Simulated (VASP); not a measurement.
# NaCl (I4/mmm) in VASP: single point with PBEsol

Aim: the single point of NaCl with PBEsol.

Program: VASP 6.6.1. These are calculated values, not measurements. Logs are shortened: lines on timing, memory, paths and dates and some standing lists are left out, and cuts for length are marked.

**1. The cell of the first run**

The structure is tetragonal, space group I4/mmm (No. 139). Conventional cell: a = 3.972 Å, b = 3.972 Å, c = 5.596 Å, α = 90.00°, β = 90.00°, γ = 90.00°. Na (site symmetry 4/mmm) has 6 Cl at 2.80 to 2.81 Å within 3.7 Å. Cl (site symmetry 4/mmm) has 6 Na at 2.80 to 2.81 Å within 3.7 Å.

**2. Single point, PBEsol**

The input, INCAR:

```
SYSTEM = NaCl
PREC     = Accurate       ! precision mode
ENCUT    = 500            ! plane-wave cutoff, eV
EDIFF    = 1E-6           ! SCF threshold, eV
ISMEAR   = 0              ! smearing method
SIGMA    = 0.02           ! smearing width, eV
LREAL    = .FALSE.        ! projectors in reciprocal space
LASPH    = .TRUE.         ! aspherical terms in the spheres
NELM     = 120            ! most SCF steps
ALGO     = Normal         ! electronic algorithm
ISIF     = 2              ! what is computed and relaxed
LWAVE    = .FALSE.        ! write WAVECAR
LCHARG   = .TRUE.         ! write CHGCAR
GGA      = PS             ! functional
LELF     = .TRUE.         ! ELF
LVHAR    = .TRUE.       
NBANDS   = 22             ! bands
GGA_COMPAT= .FALSE.
```

The input, KPOINTS:

```
Automatic mesh
0
G
  6 6 4
  0 0 0
```

The input, POSCAR:

```
NaCl
1.0
   -3.9722285987      0.0000000000      0.0000000000
    0.0000000000     -3.9722285987      0.0000000000
    0.0000000000      0.0000000000      5.5955129070
Na Cl
2 2
Direct
    0.0000000000      0.0000000000      0.0000000000
    0.5000000000      0.5000000000      0.5000000000
    0.5000000000      0.5000000000      0.0000000000
    0.0000000000      0.0000000000      0.5000000000
```

Potentials or basis: VASP PAW PBE potentials, release 64 (Na_pv, Cl).

Run with:

```bash
$ cat potpaw_PBE.64/Na_pv/POTCAR potpaw_PBE.64/Cl/POTCAR > POTCAR
$ mpirun -np 1 vasp_std > vasp.out
```

OUTCAR:

```text
SYSTEM = NaCl
   PREC = Accurate
   ENCUT = 500
   EDIFF = 1E-6
   ISMEAR = 0
   LREAL = .FALSE.
   LASPH = .TRUE.
   NELM = 120
   ISIF = 2
   GGA = PS

 ion  position               nearest neighbor table
   1  0.000  0.000  0.000-
   2  0.500  0.500  0.500-
   3  0.500  0.500  0.000-
   4  0.000  0.000  0.500-

  LATTYP: Found a simple tetragonal cell.
 ALAT       =     3.9722285987
 C/A-ratio  =     1.4086583307

  Lattice vectors:

 A1 = (  -3.9722285987,   0.0000000000,   0.0000000000)
 A2 = (   0.0000000000,  -3.9722285987,   0.0000000000)
 A3 = (   0.0000000000,   0.0000000000,   5.5955129070)

Analysis of symmetry for initial positions (statically):
=====================================================================
 Subroutine PRICEL returns following result:

  LATTYP: Found a body centered tetragonal cell.
 ALAT       =     3.9722285987
 C/A-ratio  =     1.4086583307

  Lattice vectors:

 A1 = (   1.9861142994,   1.9861142993,  -2.7977564535)
 A2 = (  -1.9861142994,  -1.9861142993,  -2.7977564535)
 A3 = (  -1.9861142994,   1.9861142994,   2.7977564535)

   2 primitive cells build up your supercell.

 Routine SETGRP: Setting up the symmetry group for a
 simple tetragonal supercell.

 Subroutine GETGRP returns: Found 16 space group operations
 (whereof 16 operations were pure point group operations)
 out of a pool of 16 trial point group operations.

The static configuration has the point symmetry D_4h.

Analysis of symmetry for dynamics (positions and initial velocities):
=====================================================================
 Subroutine PRICEL returns following result:

  LATTYP: Found a body centered tetragonal cell.
 ALAT       =     3.9722285987
 C/A-ratio  =     1.4086583307

  Lattice vectors:

 A1 = (   1.9861142994,   1.9861142993,  -2.7977564535)
 A2 = (  -1.9861142994,  -1.9861142993,  -2.7977564535)
 A3 = (  -1.9861142994,   1.9861142994,   2.7977564535)

   2 primitive cells build up your supercell.

 Routine SETGRP: Setting up the symmetry group for a
 simple tetragonal supercell.

 Subroutine GETGRP returns: Found 16 space group operations
 (whereof 16 operations were pure point group operations)
 out of a pool of 16 trial point group operations.

The dynamic configuration has the point symmetry D_4h.

 Subroutine INISYM returns: Found 16 space group operations
 (whereof 16 operations are pure point group operations),
 and found     2 'primitive' translations

----------------------------------------------------------------------------------------

                                     Primitive cell

  volume of cell :      44.1447

  direct lattice vectors                    reciprocal lattice vectors
     1.986114299  1.986114299 -2.797756454     0.000000000  0.251747848 -0.178714627
    -1.986114299 -1.986114299 -2.797756453    -0.251747848 -0.000000000 -0.178714627
    -1.986114299  1.986114299  2.797756453    -0.251747848  0.251747848  0.000000000

  length of vectors
     3.964434536  3.964434536  3.964434536     0.308732727  0.308732727  0.356025220

  position of ions in fractional coordinates (direct lattice)
     0.000000000  0.000000000  0.000000000
     0.500000000  0.500000000  0.000000000

  ion indices of the primitive-cell ions
   primitive index   ion index
                 1           1
                 2           4

----------------------------------------------------------------------------------------

 KPOINTS: Automatic mesh

Automatic generation of k-mesh.
 Grid dimensions read from file:
 generate k-points for:    6    6    4

 Generating k-lattice:

  Cartesian coordinates                     Fractional coordinates (reciprocal lattice)
    -0.041957975  0.000000000  0.000000000     0.166666667  0.000000000  0.000000000
     0.000000000 -0.041957975  0.000000000     0.000000000  0.166666667  0.000000000
     0.000000000  0.000000000  0.044678657     0.000000000  0.000000000  0.250000000

  Length of vectors
     0.041957975  0.041957975  0.044678657

  Shift w.r.t. Gamma in fractional coordinates (k-lattice)
     0.000000000  0.000000000  0.000000000

 Subroutine IBZKPT returns following result:
 ===========================================

 Found     30 irreducible k-points:

 Following reciprocal coordinates:
            Coordinates               Weight
  0.000000  0.000000  0.000000      1.000000
  0.166667  0.000000  0.000000      4.000000
  0.333333  0.000000  0.000000      4.000000
  0.500000  0.000000  0.000000      2.000000
  0.166667  0.166667  0.000000      4.000000
  0.333333  0.166667  0.000000      8.000000
[... 16 lines left out ...]
  0.333333  0.000000  0.500000      4.000000
  0.500000  0.000000  0.500000      2.000000
 [... further k-points ...]
   k-points           NKPTS =     30   k-points in BZ     NKDIM =     30   number of bands    NBANDS=     22
   number of dos      NEDOS =    301   number of ions     NIONS =      4
   total plane-waves  NPLWV =  37800
   dimension x,y,z NGX =    30 NGY =   30 NGZ =   42
   dimension x,y,z NGXF=    60 NGYF=   60 NGZF=   84
   ions per type =               2   2
   NGX,Y,Z   is equivalent  to a cutoff of  12.56, 12.56, 12.48 a.u.
   NGXF,Y,Z  is equivalent  to a cutoff of  25.11, 25.11, 24.96 a.u.
 SYSTEM =  NaCl
   PREC   = accura    normal or accurate (medium, high low for compatibility)
   ISTART =      0    job   : 0-new  1-cont  2-samecut
   ICHARG =      2    charge: 1-file 2-atom 10-const
   ISPIN  =      1    spin polarized calculation?
   LNONCOLLINEAR =      F non collinear calculations
   LSORBIT =      F    spin-orbit coupling
   LASPH  =      T    aspherical Exc in radial PAW
   ENCUT  =  500.0 eV  36.75 Ry    6.06 a.u.   7.24  7.24 10.20*2*pi/ulx,y,z
   NELM   =    120;   NELMIN=  2; NELMDL= -5     # of ELM steps
   EDIFF  = 0.1E-05   stopping-criterion for ELM
   LREAL  =      F    real-space projection
   EDIFFG = 0.1E-04   stopping-criterion for IOM
   NSW    =      0    number of steps for IOM
   IBRION =     -1    ionic relax: 0-MD 1-quasi-New 2-CG
   NFREE  =      0    steps in history (QN), initial steepest desc. (CG)
   ISIF   =      2    stress and relaxation
   ISYM   =      2    0-nonsym 1-usesym 2-fastsym
   POTIM  = 0.5000    time-step for ionic-motion
   TEBEG  =    0.0;   TEEND  =   0.0 temperature during run
   PSTRESS=    0.0 pullay stress
   NELECT =      28.0000    total number of electrons
   NUPDOWN=      -1.0000    fix difference up-down
   EMIN   =  10.00;   EMAX   =-10.00  energy-range for DOS
   EFERMI =   0.00;   METHOD = LEGACY
   ISMEAR =     0;   SIGMA  =   0.02  broadening in eV -4-tet -1-fermi 0-gaus
   EFERMI_NEDOS =   21; number of points for ismear=-14 and -15
   IALGO  =     38    algorithm
   IMIX   =      4    mixing-type and parameters
     AMIX     =   0.40;   BMIX     =  1.00
     AMIX_MAG =   1.60;   BMIX_MAG =  1.00
  volume/ion in A,a.u.               =      22.07       148.95
  Fermi-wavevector in a.u.,A,eV,Ry     =   1.116413  2.109714 16.957989  1.246377
  Thomas-Fermi vector in A             =   2.253026
   LORBIT       =      0    0 simple, 1 ext, 2 COOP (PROOUT), +10 PAW based schemes
   GGA     = PS    functional components
   LHFCALC =     F    Hartree Fock is set to
   AEXX    =    0.0000 exact exchange contribution
   IVDW    =     0    specifies the selected vdW correction
   LEPSILON=     F    determine dielectric tensor
   LRPA    =     F    only Hartree local field effects (RPA)
 non-spin polarized calculation
 Gauss-broadening in eV      SIGMA  =   0.02
  energy-cutoff  :      500.00
  volume of cell :       88.29
 maximum number of plane-waves:      2263
 NGX is ok and might be reduce to    30

 number of electron      27.9999974 magnetization

 Free energy of the ion-electron system (eV)
  ---------------------------------------------------
  ext. energy  EPLUGINS =         0.00000000
  ---------------------------------------------------
  free energy    TOTEN  =       -13.99631838 eV

  energy without entropy =      -13.99631838  energy(sigma->0) =      -13.99631838

 E-fermi :  -0.5015     XC(G=0):  -8.4038

 val. band max:       -0.6917343857   @ k =   0.0000   0.0000   0.0000
 cond. band min:       4.2971315992   @ k =   0.0000   0.0000   0.0000
 fundamental gap:      4.9888659849
 Fermi energy:        -0.5014755223

 k-point     1 :       0.0000    0.0000    0.0000
  band No.  band energies     occupation
      1     -21.3368      2.00000
      2     -21.3237      2.00000
      3     -21.3237      2.00000
      4     -21.3146      2.00000
      5     -21.3146      2.00000
      6     -21.3141      2.00000
[... 14 lines left out ...]
     21      10.5719      0.00000
     22      12.5441      0.00000

 k-point     2 :       0.1667    0.0000    0.0000
  band No.  band energies     occupation
      1     -21.3350      2.00000
      2     -21.3276      2.00000
      3     -21.3226      2.00000
      4     -21.3198      2.00000
      5     -21.3154      2.00000
      6     -21.3147      2.00000
[... 14 lines left out ...]
     21      10.5833      0.00000
     22      11.9599      0.00000

 k-point     3 :       0.3333    0.0000    0.0000
  band No.  band energies     occupation
      1     -21.3349      2.00000
      2     -21.3305      2.00000
      3     -21.3302      2.00000
      4     -21.3199      2.00000
      5     -21.3189      2.00000
      6     -21.3153      2.00000
[... 14 lines left out ...]
     21      11.2514      0.00000
     22      11.2720      0.00000
[... 476 lines left out ...]
 k-point    23 :       0.3333    0.0000    0.5000
  band No.  band energies     occupation
      1     -21.3429      2.00000
      2     -21.3429      2.00000
      3     -21.3176      2.00000
      4     -21.3176      2.00000
      5     -21.3170      2.00000
      6     -21.3170      2.00000
[... 14 lines left out ...]
     21      10.4647      0.00000
     22      10.4647      0.00000

 k-point    24 :       0.5000    0.0000    0.5000
  band No.  band energies     occupation
      1     -21.3474      2.00000
      2     -21.3474      2.00000
      3     -21.3170      2.00000
      4     -21.3170      2.00000
      5     -21.3166      2.00000
      6     -21.3166      2.00000
[... 14 lines left out ...]
     21      10.2273      0.00000
     22      10.2273      0.00000

 [... further k-points ...]

------------------------ aborting loop because EDIFF is reached ----------------------------------------

  FORCE on cell =-STRESS in cart. coord.  units (eV):
  Direction    XX          YY          ZZ          XY          YZ          ZX
  --------------------------------------------------------------------------------------
  -------------------------------------------------------------------------------------
  Total       -0.0933468     -0.0933468      0.0005484      0.0000000      0.0000000      0.0000000
  in kB       -1.6939550     -1.6939550      0.0099514      0.0000000      0.0000000      0.0000000
  external PRESSURE =      -1.1259862 kB  Pullay stress =       0.0000000 kB

 VOLUME and BASIS-vectors are now :
 -----------------------------------------------------------------------------
  energy-cutoff  :      500.00
  volume of cell :       88.29
      direct lattice vectors                 reciprocal lattice vectors
    -3.972228599  0.000000000  0.000000000    -0.251747848  0.000000000  0.000000000
     0.000000000 -3.972228599  0.000000000     0.000000000 -0.251747848  0.000000000
     0.000000000  0.000000000  5.595512907     0.000000000  0.000000000  0.178714627

 POSITION                                       TOTAL-FORCE (eV/Angst)
 -----------------------------------------------------------------------------------
      0.00000      0.00000      0.00000        -0.000000     -0.000000      0.000000
     -1.98611     -1.98611      2.79776         0.000000      0.000000     -0.000000
     -1.98611     -1.98611      0.00000        -0.000000     -0.000000      0.000000
      0.00000      0.00000      2.79776        -0.000000     -0.000000      0.000000
 -----------------------------------------------------------------------------------
    total drift:                               -0.000000     -0.000000      0.000000

  FREE ENERGIE OF THE ION-ELECTRON SYSTEM (eV)
  ---------------------------------------------------
  free  energy   TOTEN  =       -13.9963183816 eV

  energy  without entropy=      -13.9963183816  energy(sigma->0) =      -13.99631838
```

It took 74 s on 1 thread of Intel Xeon (Emerald Rapids), shared host; peak memory 0.19 GiB.

What came out:

| Quantity | Value |
| --- | --- |
| Free energy | -13.9963 eV |
| Pressure | -0.1 GPa |
| Band gap on the k mesh | 4.99 eV |

Stress tensor (GPa, compression positive):
```
-0.17  0.00  0.00
 0.00 -0.17  0.00
 0.00  0.00  0.00
```

Levels at points of the mesh, in eV from the valence-band top:
| k point | band 11 | band 12 | band 13 | band 14 | band 15 | band 16 | band 17 | band 18 |
| --- | --- | --- | --- | --- | --- | --- | --- | --- |
| (0.00, 0.00, 0.00) | -0.63 | 0.00 | 0.00 | 0.00 | 4.99 | 7.48 | 7.87 | 11.00 |
| (0.50, 0.00, 0.00) | -0.84 | -0.84 | -0.28 | -0.28 | 8.11 | 8.11 | 9.57 | 9.57 |
| (0.50, 0.50, 0.00) | -0.63 | -0.63 | -0.62 | -0.62 | 7.48 | 7.48 | 7.88 | 7.88 |
| (0.00, 0.00, 0.50) | -0.34 | -0.34 | -0.34 | -0.34 | 7.01 | 7.01 | 8.94 | 8.94 |
| (0.50, 0.00, 0.50) | -0.28 | -0.28 | -0.28 | -0.28 | 7.10 | 7.10 | 10.62 | 10.62 |
| (0.50, 0.50, 0.50) | -1.25 | -1.25 | -0.80 | -0.80 | 8.82 | 8.82 | 9.57 | 9.57 |

Caveat: the PAW data sets were made with another functional, which shifts forces and pressure a little.
